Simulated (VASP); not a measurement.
# Ga3As3CO in VASP: notebook

Ga3As3CO is run at these levels: PBE+D3(BJ); tasks: single point.

Program: VASP 6.6.1. These are calculated values, not measurements. Logs are shortened: lines on timing, memory, paths and dates and some standing lists are left out, and cuts for length are marked.

## Step 1: The cell of the first run

The cell holds a slab with vacuum, 8 atoms: a = 4.014 Å, b = 5.676 Å, c = 23.335 Å, α = 90.00°, β = 90.00°, γ = 90.00°.

## Step 2: Single point, PBE+D3(BJ)

INCAR

```
SYSTEM = Ga3As3CO
PREC = Accurate ; ENCUT = 520
EDIFF = 1E-6 ; ISMEAR = 0
SIGMA = 0.05 ; LREAL = .False.
LASPH = .True. ; NELM = 80
ALGO = Normal ; ISIF = 2
LWAVE = .False. ; LCHARG = .False.
LDIPOL = .True. ; IDIPOL = 3
DIPOL = 0.5 0.5 0.323 ; GGA = PE
IVDW = 12 ; NBANDS = 42
```

KPOINTS

```
regular mesh
0
Gamma
  7 5 1
  0 0 0
```

POSCAR

```
Ga3As3CO
1.0
    4.0137031111      0.0000000000      0.0000000000
    0.0000000000      5.6762333751      0.0000000000
    0.0000000000      0.0000000000     23.3352699083
Ga As O C
3 3 1 1
Direct
    0.5000000000      0.5000000000      0.1714143447
    0.0000000000      0.0653835255      0.2680035048
    0.5000000000      0.4894639609      0.3228546357
    0.0000000000      0.2500000000      0.1714143447
    0.5000000000      0.8102208698      0.2504948966
    0.0000000000      0.2887573198      0.3593388866
    0.3333333333      0.7887573198      0.4964703624
    0.3333333333      0.7887573198      0.5457519865
```

Potentials or basis: VASP PAW PBE potentials, release 64 (Ga_d, As, O, C).

Command:

```sh
cat potpaw_PBE.64/Ga_d/POTCAR potpaw_PBE.64/As/POTCAR potpaw_PBE.64/O/POTCAR potpaw_PBE.64/C/POTCAR > POTCAR
mpirun -np 1 vasp_std > vasp.out
```

OUTCAR:

```text
SYSTEM = Ga3As3CO
   PREC = Accurate
   ENCUT = 520
   EDIFF = 1E-6
   ISMEAR = 0
   LREAL = .False.
   LASPH = .True.
   NELM = 80
   ISIF = 2
   GGA = PE
   IVDW = 12
 IVDW          = 12

 ion  position               nearest neighbor table
   1  0.500  0.500  0.171-   4 2.46   4 2.46   5 2.55
   2  0.000  0.065  0.268-   6 2.48   4 2.49   5 2.51   5 2.51
   3  0.500  0.489  0.323-   6 2.46   6 2.46   5 2.48
   4  0.000  0.250  0.171-   1 2.46   1 2.46   2 2.49
   5  0.500  0.810  0.250-   3 2.48   2 2.51   2 2.51   1 2.55
   6  0.000  0.289  0.359-   3 2.46   3 2.46   2 2.48
   7  0.333  0.789  0.496-   8 1.15
   8  0.333  0.789  0.546-   7 1.15

  LATTYP: Found a simple orthorhombic cell.
 ALAT       =     4.0137031111
 B/A-ratio  =     1.4142135624
 C/A-ratio  =     5.8139003465

  Lattice vectors:

 A1 = (   4.0137031111,   0.0000000000,   0.0000000000)
 A2 = (   0.0000000000,   5.6762333751,   0.0000000000)
 A3 = (   0.0000000000,   0.0000000000,  23.3352699083)

Analysis of symmetry for initial positions (statically):
=====================================================================
 Subroutine PRICEL returns:
 Original cell was already a primitive cell.

 Routine SETGRP: Setting up the symmetry group for a
 simple orthorhombic supercell.

 Subroutine GETGRP returns: Found  1 space group operations
 (whereof  1 operations were pure point group operations)
 out of a pool of  8 trial point group operations.

The static configuration has the point symmetry C_1 .

Analysis of symmetry for dynamics (positions and initial velocities):
=====================================================================
 Subroutine PRICEL returns:
 Original cell was already a primitive cell.

 Routine SETGRP: Setting up the symmetry group for a
 simple orthorhombic supercell.

 Subroutine GETGRP returns: Found  1 space group operations
 (whereof  1 operations were pure point group operations)
 out of a pool of  8 trial point group operations.

The dynamic configuration has the point symmetry C_1 .

 Subroutine INISYM returns: Found  1 space group operations
 (whereof  1 operations are pure point group operations),
 and found     1 'primitive' translations

----------------------------------------------------------------------------------------

                                     Primitive cell

  volume of cell :     531.6408

  direct lattice vectors                    reciprocal lattice vectors
     4.013703111  0.000000000  0.000000000     0.249146480  0.000000000  0.000000000
     0.000000000  5.676233375  0.000000000     0.000000000  0.176173165  0.000000000
     0.000000000  0.000000000 23.335269908     0.000000000  0.000000000  0.042853586

  length of vectors
     4.013703111  5.676233375 23.335269908     0.249146480  0.176173165  0.042853586

  position of ions in fractional coordinates (direct lattice)
     0.500000000  0.500000000  0.171414345
     0.000000000  0.065383526  0.268003505
     0.500000000  0.489463961  0.322854636
     0.000000000  0.250000000  0.171414345
     0.500000000  0.810220870  0.250494897
     0.000000000  0.288757320  0.359338887
     0.333333333  0.788757320  0.496470362
     0.333333333  0.788757320  0.545751987

  ion indices of the primitive-cell ions
   primitive index   ion index
                 1           1
                 2           2
                 3           3
                 4           4
                 5           5
                 6           6
                 7           7
                 8           8

----------------------------------------------------------------------------------------

 KPOINTS: regular mesh

Automatic generation of k-mesh.
 Grid dimensions read from file:
 generate k-points for:    7    5    1

 Generating k-lattice:

  Cartesian coordinates                     Fractional coordinates (reciprocal lattice)
     0.035592354  0.000000000  0.000000000     0.142857143  0.000000000  0.000000000
     0.000000000  0.035234633  0.000000000     0.000000000  0.200000000  0.000000000
     0.000000000  0.000000000  0.042853586     0.000000000  0.000000000  1.000000000

  Length of vectors
     0.035592354  0.035234633  0.042853586

  Shift w.r.t. Gamma in fractional coordinates (k-lattice)
     0.000000000  0.000000000  0.000000000

 Subroutine IBZKPT returns following result:
 ===========================================

 Found     18 irreducible k-points:

 Following reciprocal coordinates:
            Coordinates               Weight
  0.000000  0.000000  0.000000      1.000000
  0.142857  0.000000  0.000000      2.000000
  0.285714  0.000000  0.000000      2.000000
  0.428571  0.000000  0.000000      2.000000
  0.000000  0.200000  0.000000      2.000000
  0.142857  0.200000  0.000000      2.000000
[... 10 lines left out ...]
  0.428571  0.400000  0.000000      2.000000
  0.428571 -0.400000  0.000000      2.000000
   k-points           NKPTS =     18   k-points in BZ     NKDIM =     18   number of bands    NBANDS=     42
   number of dos      NEDOS =    301   number of ions     NIONS =      8
   total plane-waves  NPLWV = 226800
   dimension x,y,z NGX =    30 NGY =   42 NGZ =  180
   dimension x,y,z NGXF=    60 NGYF=   84 NGZF=  360
   ions per type =               3   3   1   1
   NGX,Y,Z   is equivalent  to a cutoff of  12.43, 12.30, 12.82 a.u.
   NGXF,Y,Z  is equivalent  to a cutoff of  24.85, 24.60, 25.65 a.u.
 SYSTEM =  Ga3As3CO
   PREC   = accura    normal or accurate (medium, high low for compatibility)
   ISTART =      0    job   : 0-new  1-cont  2-samecut
   ICHARG =      2    charge: 1-file 2-atom 10-const
   ISPIN  =      1    spin polarized calculation?
   LNONCOLLINEAR =      F non collinear calculations
   LSORBIT =      F    spin-orbit coupling
   LASPH  =      T    aspherical Exc in radial PAW
   ENCUT  =  520.0 eV  38.22 Ry    6.18 a.u.   7.46 10.55 43.39*2*pi/ulx,y,z
   NELM   =     80;   NELMIN=  2; NELMDL= -5     # of ELM steps
   EDIFF  = 0.1E-05   stopping-criterion for ELM
   LREAL  =      F    real-space projection
   EDIFFG = 0.1E-04   stopping-criterion for IOM
   NSW    =      0    number of steps for IOM
   IBRION =     -1    ionic relax: 0-MD 1-quasi-New 2-CG
   NFREE  =      0    steps in history (QN), initial steepest desc. (CG)
   ISIF   =      2    stress and relaxation
   ISYM   =      2    0-nonsym 1-usesym 2-fastsym
   POTIM  = 0.5000    time-step for ionic-motion
   TEBEG  =    0.0;   TEEND  =   0.0 temperature during run
   PSTRESS=    0.0 pullay stress
   NELECT =      64.0000    total number of electrons
   NUPDOWN=      -1.0000    fix difference up-down
   EMIN   =  10.00;   EMAX   =-10.00  energy-range for DOS
   EFERMI =   0.00;   METHOD = LEGACY
   ISMEAR =     0;   SIGMA  =   0.05  broadening in eV -4-tet -1-fermi 0-gaus
   EFERMI_NEDOS =   21; number of points for ismear=-14 and -15
   IALGO  =     38    algorithm
   IMIX   =      4    mixing-type and parameters
     AMIX     =   0.40;   BMIX     =  1.00
     AMIX_MAG =   1.60;   BMIX_MAG =  1.00
  volume/ion in A,a.u.               =      66.46       448.46
  Fermi-wavevector in a.u.,A,eV,Ry     =   0.808342  1.527546  8.890285  0.653418
  Thomas-Fermi vector in A             =   1.917130
   LORBIT       =      0    0 simple, 1 ext, 2 COOP (PROOUT), +10 PAW based schemes
   GGA     = PE    functional components
   LHFCALC =     F    Hartree Fock is set to
   AEXX    =    0.0000 exact exchange contribution
   IVDW    =    12    specifies the selected vdW correction
   LEPSILON=     F    determine dielectric tensor
   LRPA    =     F    only Hartree local field effects (RPA)
 non-spin polarized calculation
 Gauss-broadening in eV      SIGMA  =   0.05
  energy-cutoff  :      520.00
  volume of cell :      531.64
 maximum number of plane-waves:     14367
 NGX is ok and might be reduce to    30

 dipolmoment           0.000000      0.000000     -0.002231 electrons x Angstroem

 number of electron      64.0000018 magnetization

 dipolmoment           0.000000      0.000000      0.060334 electrons x Angstroem

 Free energy of the ion-electron system (eV)
  ---------------------------------------------------
  ext. energy  EPLUGINS =         0.00000000
  ---------------------------------------------------
  free energy    TOTEN  =       -37.55544988 eV

  energy without entropy =      -37.55544988  energy(sigma->0) =      -37.55544988

 E-fermi :  -2.1006     XC(G=0):  -3.8217

 val. band max:       -2.2996404624   @ k =   0.0000   0.0000   0.0000
 cond. band min:      -1.8975041330   @ k =   0.4286   0.0000   0.0000
 fundamental gap:      0.4021363294
 Fermi energy:        -2.1006328281

 k-point     1 :       0.0000    0.0000    0.0000
  band No.  band energies     occupation
      1     -26.7173      2.00000
      2     -17.2774      2.00000
      3     -17.2203      2.00000
      4     -17.2045      2.00000
      5     -17.1792      2.00000
      6     -17.1556      2.00000
[... 34 lines left out ...]
     41       2.1161      0.00000
     42       2.2326      0.00000

 k-point     2 :       0.1429    0.0000    0.0000
  band No.  band energies     occupation
      1     -26.7157      2.00000
      2     -17.2743      2.00000
      3     -17.2174      2.00000
      4     -17.2039      2.00000
      5     -17.1786      2.00000
      6     -17.1582      2.00000
[... 34 lines left out ...]
     41       1.9401      0.00000
     42       2.2256      0.00000

 k-point     3 :       0.2857    0.0000    0.0000
  band No.  band energies     occupation
      1     -26.7119      2.00000
      2     -17.2676      2.00000
      3     -17.2106      2.00000
      4     -17.2020      2.00000
      5     -17.1778      2.00000
      6     -17.1653      2.00000
[... 627 lines left out ...]
      4     -17.1992      2.00000
      5     -17.1805      2.00000
      6     -17.1736      2.00000
[... 34 lines left out ...]
     41       2.7070      0.00000
     42       3.0223      0.00000

 k-point    18 :       0.4286   -0.4000    0.0000
  band No.  band energies     occupation
      1     -26.7088      2.00000
      2     -17.2589      2.00000
      3     -17.2039      2.00000
      4     -17.1992      2.00000
      5     -17.1805      2.00000
      6     -17.1736      2.00000
[... 34 lines left out ...]
     41       2.7114      0.00000
     42       3.0207      0.00000

------------------------ aborting loop because EDIFF is reached ----------------------------------------

 vacuum level on the upper side and lower side of the slab       (xc-potential included)         0.090        -0.368

 Edisp (eV)   -1.25645

 E8    (eV) :    -0.5699

  FORCE on cell =-STRESS in cart. coord.  units (eV):
  Direction    XX          YY          ZZ          XY          YZ          ZX
  --------------------------------------------------------------------------------------
  -------------------------------------------------------------------------------------
  Total      -2.08575    -2.65486    -0.94503     0.00280    -0.04739     0.00692
  in kB      -6.28572    -8.00081    -2.84798     0.00843    -0.14282     0.02085
  external pressure =       -5.71 kB  Pullay stress =        0.00 kB

 VOLUME and BASIS-vectors are now :
 -----------------------------------------------------------------------------
  energy-cutoff  :      520.00
  volume of cell :      531.64
      direct lattice vectors                 reciprocal lattice vectors
     4.013703111  0.000000000  0.000000000     0.249146480  0.000000000  0.000000000
     0.000000000  5.676233375  0.000000000     0.000000000  0.176173165  0.000000000
     0.000000000  0.000000000 23.335269908     0.000000000  0.000000000  0.042853586

 POSITION                                       TOTAL-FORCE (eV/Angst)
 -----------------------------------------------------------------------------------
      2.00685      2.83812      4.00000        -0.000064     -0.309617      1.031091
      0.00000      0.37113      6.25393        -0.000712     -0.009505      0.019733
      2.00685      2.77831      7.53390        -0.000713      0.009883      0.019538
      0.00000      1.41906      4.00000         0.000116      0.315584     -1.061423
      2.00685      4.59900      5.84537        -0.000198      0.009426     -0.014157
      0.00000      1.63905      8.38527        -0.000416     -0.011718      0.049818
      1.33790      4.47717     11.58527         0.003726     -0.007486      0.689883
      1.33790      4.47717     12.73527        -0.001740      0.003434     -0.734483
 -----------------------------------------------------------------------------------
    total drift:                               -0.000057     -0.001092      0.000526

  FREE ENERGIE OF THE ION-ELECTRON SYSTEM (eV)
  ---------------------------------------------------
  free  energy   TOTEN  =       -38.8118994176 eV

  energy  without entropy=      -38.8118994174  energy(sigma->0) =      -38.81189942

 vacuum level on the upper side and lower side of the slab         2.722         2.242
```

Wall time 17 min (1 thread of Intel Xeon Platinum 8259CL at 2.50GHz (Skylake/Cascade Lake), shared host); peak memory 0.74 GiB.

What came out:

```
Free energy                : -38.8119 eV
Largest force              : 1.107 eV/Å
Band gap on the k mesh     : 0.40 eV (least direct gap 0.75 eV)
Dispersion energy per atom : -0.157 eV
```

Forces in eV/Å, atoms in the order of the input:
```
Ga   0.000 -0.310  1.031
Ga  -0.001 -0.010  0.020
Ga  -0.001  0.010  0.020
As   0.000  0.316 -1.061
As   0.000  0.009 -0.014
As   0.000 -0.012  0.050
O    0.004 -0.007  0.690
C   -0.002  0.003 -0.734
```

Levels at points of the mesh, in eV from the valence-band top:
```tsv
k point	band 30	band 31	band 32	band 33	band 34	band 35
(0.00, 0.00, 0.00)	-0.89	-0.86	0.00	0.75	1.61	2.31
```

## Step 3: Single point, PBE+D3(BJ)

INCAR

```
ALGO = Normal ; DIPOL = 0.5 0.5 0.323
EDIFF = 1E-6 ; ENCUT = 520
GGA = PE ; IDIPOL = 3
ISIF = 2 ; ISMEAR = 0
IVDW = 12 ; LASPH = True
LCHARG = False ; LDIPOL = True
LREAL = False ; LWAVE = False
NBANDS = 42 ; NELM = 80
PREC = Accurate ; SIGMA = 0.05
```

KPOINTS

```
k-points
0
Gamma
  7 5 1
```

Changes to POSCAR since step 2:

```diff
@@ -14,3 +14,3 @@
     0.0000000000      0.2887573198      0.3593388866
-    0.3333333333      0.7887573198      0.4964703624
-    0.3333333333      0.7887573198      0.5457519865
+    0.3333333333      1.1220906532      0.4964703624
+    0.3333333333      1.1220906532      0.5457519865
```

Potentials or basis: VASP PAW PBE potentials, release 64 (Ga_d, As, O, C).

Command:

```sh
cat potpaw_PBE.64/Ga_d/POTCAR potpaw_PBE.64/As/POTCAR potpaw_PBE.64/O/POTCAR potpaw_PBE.64/C/POTCAR > POTCAR
mpirun -np 1 vasp_std > vasp.out
```

It took 14 min on 1 thread of Intel Xeon Platinum 8259CL at 2.50GHz (Skylake/Cascade Lake), shared host; peak memory 0.75 GiB.

The run converged. Its results:

- Free energy: -38.7951 eV
- Largest force: 1.111 eV/Å
- Band gap on the k mesh: 0.40 eV (least direct gap 0.75 eV)
- Dispersion energy per atom: -0.158 eV

Forces in eV/Å, atoms in the order of the input:
```
Ga   0.000 -0.313  1.028
Ga  -0.002 -0.002  0.013
Ga   0.006 -0.004 -0.001
As   0.000  0.319 -1.064
As  -0.002  0.013 -0.011
As  -0.028 -0.001  0.023
O    0.033 -0.018  0.739
C   -0.007  0.005 -0.727
```

Levels at points of the mesh, in eV from the valence-band top:
```
           k point  band 30  band 31  band 32  band 33  band 34  band 35
(0.00, 0.00, 0.00)    -0.89    -0.85     0.00     0.75     1.63     2.30
```
